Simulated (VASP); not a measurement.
# PtS2 (P-3m1) in VASP: a series of runs

PtS2 is run at these levels: PBEsol; tasks: single point.

Everything below comes from runs of VASP 6.6.1. Logs are shortened: lines on timing, memory, paths and dates and some standing lists are left out, and cuts for length are marked.

## (1) The cell of the first run

The structure is trigonal, space group P-3m1 (No. 164). The conventional cell has a = 3.608 Å, b = 3.608 Å, c = 4.726 Å, α = 90.00°, β = 90.00°, γ = 120.00°. Pt (site symmetry -3m) has 6 S at 2.40 Å within 3.2 Å. S (site symmetry 3m) has 3 Pt at 2.40 Å and 6 S at 3.14 to 3.16 Å within 3.2 Å.

## (2) Single point, PBEsol (in-plane strain +0.01)

INCAR reads:

```
PREC = Accurate
ENCUT = 500
EDIFF = 1E-6
ISMEAR = 0
SIGMA = 0.01
LREAL = False
LASPH = True
NELM = 120
ALGO = Normal
ISIF = 2
LWAVE = False
LCHARG = False
GGA = PS
NBANDS = 18
GGA_COMPAT = False
```

KPOINTS reads:

```
regular mesh
0
Gamma
  10 10 6
```

POSCAR reads:

```
PtS2
1.0
    3.6080251633      0.0000000000      0.0000000000
   -1.8040125816      3.1246414489      0.0000000000
    0.0000000000      0.0000000000      4.7258802584
Pt S
1 2
Direct
    0.0000000000      0.0000000000      0.0000000000
    0.3333333333      0.6666666667      0.2516418564
    0.6666666667      0.3333333333      0.7483581436
```

Potentials or basis: VASP PAW PBE potentials, release 64 (Pt, S).

Launch:

```console
> cat potpaw_PBE.64/Pt/POTCAR potpaw_PBE.64/S/POTCAR > POTCAR
> mpirun -np 1 vasp_std > vasp.out
```

OUTCAR:

```text
PREC = Accurate
   ENCUT = 500
   EDIFF = 1E-6
   ISMEAR = 0
   LREAL = False
   LASPH = True
   NELM = 120
   ISIF = 2
   GGA = PS

 ion  position               nearest neighbor table
   1  0.000  0.000  0.000-   2 2.40   3 2.40   2 2.40   3 2.40   3 2.40   2 2.40
   2  0.333  0.667  0.252-   1 2.40   1 2.40   1 2.40
   3  0.667  0.333  0.748-   1 2.40   1 2.40   1 2.40

  LATTYP: Found a hexagonal cell.
 ALAT       =     3.6080251633
 C/A-ratio  =     1.3098246394

  Lattice vectors:

 A1 = (   3.6080251633,   0.0000000000,   0.0000000000)
 A2 = (  -1.8040125816,   3.1246414489,   0.0000000000)
 A3 = (   0.0000000000,   0.0000000000,   4.7258802584)

Analysis of symmetry for initial positions (statically):
=====================================================================
 Subroutine PRICEL returns:
 Original cell was already a primitive cell.

 Routine SETGRP: Setting up the symmetry group for a
 hexagonal supercell.

 Subroutine GETGRP returns: Found 12 space group operations
 (whereof 12 operations were pure point group operations)
 out of a pool of 24 trial point group operations.

The static configuration has the point symmetry D_3d.

Analysis of symmetry for dynamics (positions and initial velocities):
=====================================================================
 Subroutine PRICEL returns:
 Original cell was already a primitive cell.

 Routine SETGRP: Setting up the symmetry group for a
 hexagonal supercell.

 Subroutine GETGRP returns: Found 12 space group operations
 (whereof 12 operations were pure point group operations)
 out of a pool of 24 trial point group operations.

The dynamic configuration has the point symmetry D_3d.

 Subroutine INISYM returns: Found 12 space group operations
 (whereof 12 operations are pure point group operations),
 and found     1 'primitive' translations

----------------------------------------------------------------------------------------

                                     Primitive cell

  volume of cell :      53.2786

  direct lattice vectors                    reciprocal lattice vectors
     3.608025163  0.000000000  0.000000000     0.277159930  0.160018360  0.000000000
    -1.804012582  3.124641449  0.000000000     0.000000000  0.320036720  0.000000000
     0.000000000  0.000000000  4.725880258     0.000000000  0.000000000  0.211600791

  length of vectors
     3.608025163  3.608025163  4.725880258     0.320036720  0.320036720  0.211600791

  position of ions in fractional coordinates (direct lattice)
     0.000000000  0.000000000  0.000000000
     0.333333333  0.666666667  0.251641856
     0.666666667  0.333333333  0.748358144

  ion indices of the primitive-cell ions
   primitive index   ion index
                 1           1
                 2           2
                 3           3

----------------------------------------------------------------------------------------

 KPOINTS: regular mesh

Automatic generation of k-mesh.
 Grid dimensions read from file:
 generate k-points for:   10   10    6

 Generating k-lattice:

  Cartesian coordinates                     Fractional coordinates (reciprocal lattice)
     0.027715993  0.016001836  0.000000000     0.100000000  0.000000000  0.000000000
     0.000000000  0.032003672  0.000000000     0.000000000  0.100000000  0.000000000
     0.000000000  0.000000000  0.035266798     0.000000000  0.000000000  0.166666667

  Length of vectors
     0.032003672  0.032003672  0.035266798

  Shift w.r.t. Gamma in fractional coordinates (k-lattice)
     0.000000000  0.000000000  0.000000000

 Subroutine IBZKPT returns following result:
 ===========================================

 Found     72 irreducible k-points:

 Following reciprocal coordinates:
            Coordinates               Weight
  0.000000  0.000000  0.000000      1.000000
  0.100000  0.000000  0.000000      6.000000
  0.200000  0.000000  0.000000      6.000000
  0.300000  0.000000  0.000000      6.000000
  0.400000  0.000000  0.000000      6.000000
  0.500000  0.000000  0.000000      3.000000
[... 16 lines left out ...]
  0.000000  0.400000  0.166667      6.000000
  0.500000  0.000000  0.166667      6.000000
 [... further k-points ...]
   k-points           NKPTS =     72   k-points in BZ     NKDIM =     72   number of bands    NBANDS=     18
   number of dos      NEDOS =    301   number of ions     NIONS =      3
   total plane-waves  NPLWV =  28224
   dimension x,y,z NGX =    28 NGY =   28 NGZ =   36
   dimension x,y,z NGXF=    56 NGYF=   56 NGZF=   72
   ions per type =               1   2
   NGX,Y,Z   is equivalent  to a cutoff of  12.90, 12.90, 12.66 a.u.
   NGXF,Y,Z  is equivalent  to a cutoff of  25.80, 25.80, 25.33 a.u.
 SYSTEM =  unknown system
   PREC   = accura    normal or accurate (medium, high low for compatibility)
   ISTART =      0    job   : 0-new  1-cont  2-samecut
   ICHARG =      2    charge: 1-file 2-atom 10-const
   ISPIN  =      1    spin polarized calculation?
   LNONCOLLINEAR =      F non collinear calculations
   LSORBIT =      F    spin-orbit coupling
   LASPH  =      T    aspherical Exc in radial PAW
   ENCUT  =  500.0 eV  36.75 Ry    6.06 a.u.   6.58  6.58  8.62*2*pi/ulx,y,z
   NELM   =    120;   NELMIN=  2; NELMDL= -5     # of ELM steps
   EDIFF  = 0.1E-05   stopping-criterion for ELM
   LREAL  =      F    real-space projection
   EDIFFG = 0.1E-04   stopping-criterion for IOM
   NSW    =      0    number of steps for IOM
   IBRION =     -1    ionic relax: 0-MD 1-quasi-New 2-CG
   NFREE  =      0    steps in history (QN), initial steepest desc. (CG)
   ISIF   =      2    stress and relaxation
   ISYM   =      2    0-nonsym 1-usesym 2-fastsym
   POTIM  = 0.5000    time-step for ionic-motion
   TEBEG  =    0.0;   TEEND  =   0.0 temperature during run
   PSTRESS=    0.0 pullay stress
   NELECT =      22.0000    total number of electrons
   NUPDOWN=      -1.0000    fix difference up-down
   EMIN   =  10.00;   EMAX   =-10.00  energy-range for DOS
   EFERMI =   0.00;   METHOD = LEGACY
   ISMEAR =     0;   SIGMA  =   0.01  broadening in eV -4-tet -1-fermi 0-gaus
   EFERMI_NEDOS =   21; number of points for ismear=-14 and -15
   IALGO  =     38    algorithm
   IMIX   =      4    mixing-type and parameters
     AMIX     =   0.40;   BMIX     =  1.00
     AMIX_MAG =   1.60;   BMIX_MAG =  1.00
  volume/ion in A,a.u.               =      17.76       119.85
  Fermi-wavevector in a.u.,A,eV,Ry     =   1.219078  2.303724 20.220321  1.486152
  Thomas-Fermi vector in A             =   2.354343
   LORBIT       =      0    0 simple, 1 ext, 2 COOP (PROOUT), +10 PAW based schemes
   GGA     = PS    functional components
   LHFCALC =     F    Hartree Fock is set to
   AEXX    =    0.0000 exact exchange contribution
   IVDW    =     0    specifies the selected vdW correction
   LEPSILON=     F    determine dielectric tensor
   LRPA    =     F    only Hartree local field effects (RPA)
 non-spin polarized calculation
 Gauss-broadening in eV      SIGMA  =   0.01
  energy-cutoff  :      500.00
  volume of cell :       53.28
 maximum number of plane-waves:      1386
 NGX is ok and might be reduce to    28

 number of electron      22.0000002 magnetization

 Free energy of the ion-electron system (eV)
  ---------------------------------------------------
  ext. energy  EPLUGINS =         0.00000000
  ---------------------------------------------------
  free energy    TOTEN  =       -16.98575828 eV

  energy without entropy =      -16.98575828  energy(sigma->0) =      -16.98575828

 E-fermi :   7.4890     XC(G=0): -11.0634

 val. band max:        7.4345566028   @ k =   0.0000   0.0000   0.0000
 cond. band min:       7.5590813843   @ k =   0.0000   0.3000   0.3333
 fundamental gap:      0.1245247816
 Fermi energy:         7.4889881503

 k-point     1 :       0.0000    0.0000    0.0000
  band No.  band energies     occupation
      1      -8.3328      2.00000
      2      -4.9993      2.00000
      3       0.0210      2.00000
      4       0.4042      2.00000
      5       0.4042      2.00000
      6       3.2773      2.00000
[... 10 lines left out ...]
     17      14.7807      0.00000
     18      19.7032      0.00000

 k-point     2 :       0.1000    0.0000    0.0000
  band No.  band energies     occupation
      1      -8.2093      2.00000
      2      -5.0875      2.00000
      3       0.1552      2.00000
      4       0.4872      2.00000
      5       0.5389      2.00000
      6       3.0904      2.00000
[... 10 lines left out ...]
     17      15.1498      0.00000
     18      18.0244      0.00000

 k-point     3 :       0.2000    0.0000    0.0000
  band No.  band energies     occupation
      1      -7.8567      2.00000
      2      -5.3107      2.00000
      3       0.5121      2.00000
      4       0.7097      2.00000
      5       0.9123      2.00000
      6       2.4368      2.00000
[... 10 lines left out ...]
     17      15.9152      0.00000
     18      16.4880      0.00000

 k-point     4 :       0.3000    0.0000    0.0000
  band No.  band energies     occupation
      1      -7.3336      2.00000
      2      -5.5911      2.00000
      3       0.7709      2.00000
      4       0.9818      2.00000
      5       1.3595      2.00000
      6       1.7867      2.00000
[... 10 lines left out ...]
     17      15.6045      0.00000
     18      15.8617      0.00000

 k-point     5 :       0.4000    0.0000    0.0000
  band No.  band energies     occupation
      1      -6.7519      2.00000
      2      -5.8903      2.00000
      3       0.1575      2.00000
      4       1.1687      2.00000
      5       1.6684      2.00000
      6       2.4770      2.00000
[... 10 lines left out ...]
     17      15.2072      0.00000
     18      16.9944      0.00000

 k-point     6 :       0.5000    0.0000    0.0000
  band No.  band energies     occupation
      1      -6.2553      2.00000
      2      -6.2515      2.00000
      3      -0.1867      2.00000
      4       1.2229      2.00000
      5       1.8699      2.00000
      6       3.1432      2.00000
[... 10 lines left out ...]
     17      15.0960      0.00000
     18      18.3821      0.00000

 k-point     7 :       0.1000    0.1000    0.0000
  band No.  band energies     occupation
      1      -7.9711      2.00000
      2      -5.2417      2.00000
      3       0.3966      2.00000
      4       0.6632      2.00000
      5       0.7725      2.00000
      6       2.8247      2.00000
[... 10 lines left out ...]
     17      15.9008      0.00000
     18      16.7200      0.00000

 k-point     8 :       0.2000    0.1000    0.0000
  band No.  band energies     occupation
      1      -7.5320      2.00000
      2      -5.4850      2.00000
      3       0.7446      2.00000
      4       0.9578      2.00000
      5       1.1835      2.00000
      6       2.0015      2.00000
[... 10 lines left out ...]
     17      15.6660      0.00000
     18      16.5063      0.00000
[... 229 lines left out ...]
     17      16.1209      0.00000
     18      16.6893      0.00000

 k-point    20 :       0.3000    0.0000    0.1667
  band No.  band energies     occupation
      1      -7.2031      2.00000
      2      -5.7899      2.00000
      3       0.7660      2.00000
      4       1.0287      2.00000
      5       1.3439      2.00000
      6       2.1402      2.00000
[... 10 lines left out ...]
     17      15.5383      0.00000
     18      16.3640      0.00000

 k-point    21 :       0.0000    0.3000    0.1667
  band No.  band energies     occupation
      1      -7.2772      2.00000
      2      -5.6253      2.00000
      3       0.2692      2.00000
      4       0.9001      2.00000
      5       1.2631      2.00000
      6       2.1158      2.00000
[... 10 lines left out ...]
     17      16.2349      0.00000
     18      17.2695      0.00000

 k-point    22 :       0.4000    0.0000    0.1667
  band No.  band energies     occupation
      1      -6.5971      2.00000
      2      -6.0643      2.00000
      3       0.1925      2.00000
      4       1.1640      2.00000
      5       1.8587      2.00000
      6       2.2428      2.00000
[... 10 lines left out ...]
     17      16.0095      0.00000
     18      16.7778      0.00000

 k-point    23 :       0.0000    0.4000    0.1667
  band No.  band energies     occupation
      1      -6.7775      2.00000
      2      -5.7936      2.00000
      3      -0.1112      2.00000
      4       1.0694      2.00000
      5       1.1958      2.00000
      6       2.8062      2.00000
[... 10 lines left out ...]
     17      16.5391      0.00000
     18      17.1885      0.00000

 k-point    24 :       0.5000    0.0000    0.1667
  band No.  band energies     occupation
      1      -6.3743      2.00000
      2      -6.0894      2.00000
      3      -0.2766      2.00000
      4       1.1544      2.00000
      5       1.6555      2.00000
      6       2.9143      2.00000
[... 10 lines left out ...]
     17      16.2583      0.00000
     18      17.5166      0.00000

 [... further k-points ...]

------------------------ aborting loop because EDIFF is reached ----------------------------------------

  FORCE on cell =-STRESS in cart. coord.  units (eV):
  Direction    XX          YY          ZZ          XY          YZ          ZX
  --------------------------------------------------------------------------------------
  -------------------------------------------------------------------------------------
  Total       -1.2414677     -1.2414677     -0.4524943     -0.0000000      0.0000000      0.0000000
  in kB      -37.3330575    -37.3330575    -13.6072758     -0.0000000      0.0000000      0.0000000
  external PRESSURE =     -29.4244636 kB  Pullay stress =       0.0000000 kB

 VOLUME and BASIS-vectors are now :
 -----------------------------------------------------------------------------
  energy-cutoff  :      500.00
  volume of cell :       53.28
      direct lattice vectors                 reciprocal lattice vectors
     3.608025163  0.000000000  0.000000000     0.277159930  0.160018360  0.000000000
    -1.804012582  3.124641449  0.000000000     0.000000000  0.320036720  0.000000000
     0.000000000  0.000000000  4.725880258     0.000000000  0.000000000  0.211600791

 POSITION                                       TOTAL-FORCE (eV/Angst)
 -----------------------------------------------------------------------------------
      0.00000      0.00000      0.00000        -0.000000      0.000000      0.000000
     -0.00000      2.08309      1.18923         0.000000     -0.000000     -0.164257
      1.80401      1.04155      3.53665        -0.000000      0.000000      0.164257
 -----------------------------------------------------------------------------------
    total drift:                                0.000000     -0.000000      0.000000

  FREE ENERGIE OF THE ION-ELECTRON SYSTEM (eV)
  ---------------------------------------------------
  free  energy   TOTEN  =       -16.9857582766 eV

  energy  without entropy=      -16.9857582766  energy(sigma->0) =      -16.98575828
```

Wall time 32 s (1 thread of Intel Xeon 8481C, shared host); peak memory 0.21 GiB.

Results:

- Free energy: -16.9858 eV
- Pressure: -2.9 GPa
- Largest force: 0.164 eV/Å
- Band gap on the k mesh: 0.12 eV (least direct gap 0.85 eV)

Forces on the atoms (eV/Å):
```
Pt   0.000  0.000  0.000
S    0.000  0.000 -0.164
S    0.000  0.000  0.164
```

Stress tensor (GPa, compression positive):
```
-3.73  0.00  0.00
 0.00 -3.73  0.00
 0.00  0.00 -1.36
```

Caveat: the cell differs from its parent crystal (in-plane strain +0.01); the PAW data sets were made with another functional, which shifts forces and pressure a little; spin-orbit coupling is left out, which moves the levels of the heavy elements.

(Part 1 of 2 ends here.)
